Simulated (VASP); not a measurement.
# Co: single point with LDA

Crystal: Co.

```
Co
1.0
     2.48736    0.00000    0.00000
    -1.24368    2.15412    0.00000
     0.00000    0.00000    4.06329
Co
2
Cartesian
  1.2437 0.7180 1.0559
  0.0000 1.4361 3.0074
```

| Property | Result |
| --- | --- |
| Program | VASP 6.6.1 |
| Task | single point |
| Functional | LDA |
| Potentials or basis | VASP PAW LDA potentials, release 64 (Co) |
| Cutoff | 520 eV |
| k mesh | 12 × 12 × 12 |
| Occupations | fermi-dirac, width 0.08 eV |
| Spin | collinear spin, ferromagnetic start |
| Starting moments | [2.0, 2.0] μB |

```json
{
  "Pressure": "-18.6 GPa",
  "Largest force": "0.415 eV/Å",
  "Net moment": "3.08 μB per cell",
  "Site moments": "Co +1.54 μB",
  "Valence electrons inside the program's atomic spheres": "Co 8.28"
}
```

Forces on the atoms (eV/Å):
```
Co   0.000  0.000 -0.415
Co   0.000  0.000  0.415
```

Stress tensor (GPa, compression positive):
```
-17.82   0.00   0.00
  0.00 -17.82   0.00
  0.00   0.00 -20.17
```

Levels at points of the mesh, in eV from the Fermi level:
Spin up:
```
           k point  band 7  band 8  band 9  band 10  band 11  band 12  band 13  band 14  band 15  band 16
(0.00, 0.00, 0.00)   -2.15   -1.71   -1.71    -0.63    -0.63    -0.15     6.22    22.07    24.62    24.62
(0.50, 0.00, 0.00)   -2.05   -0.49   -0.45    -0.32     1.43     3.42     9.46    10.41    12.64    13.96
(0.00, 0.00, 0.50)   -2.48   -2.48   -1.05    -1.05    -0.86    -0.86    14.15    15.33    22.65    22.89
(0.50, 0.00, 0.50)   -0.96   -0.86   -0.43    -0.37     1.50     1.78     7.18     7.47    18.16    18.56
```
Spin down:
| k point | band 3 | band 4 | band 5 | band 6 | band 7 | band 8 | band 9 | band 10 | band 11 | band 12 |
| --- | --- | --- | --- | --- | --- | --- | --- | --- | --- | --- |
| (0.00, 0.00, 0.00) | -1.11 | -1.03 | -1.03 | -0.71 | -0.71 | -0.18 | -0.18 | 0.03 | 0.98 | 0.98 |
| (0.50, 0.00, 0.00) | -3.24 | -1.67 | -1.15 | -1.08 | -0.68 | 1.12 | 1.20 | 1.29 | 2.55 | 4.34 |
| (0.00, 0.00, 0.50) | -1.81 | -1.35 | -1.09 | -1.09 | -1.08 | -1.08 | 0.55 | 0.55 | 0.72 | 0.72 |
| (0.50, 0.00, 0.50) | -2.57 | -2.24 | -0.31 | 0.08 | 0.24 | 0.37 | 1.19 | 1.24 | 2.10 | 2.44 |

Run time: 3.5 min on 1 thread of AMD EPYC (Zen 3), on a shared host, peak memory 0.18 GiB.

Caveat: the cell stands under tension.
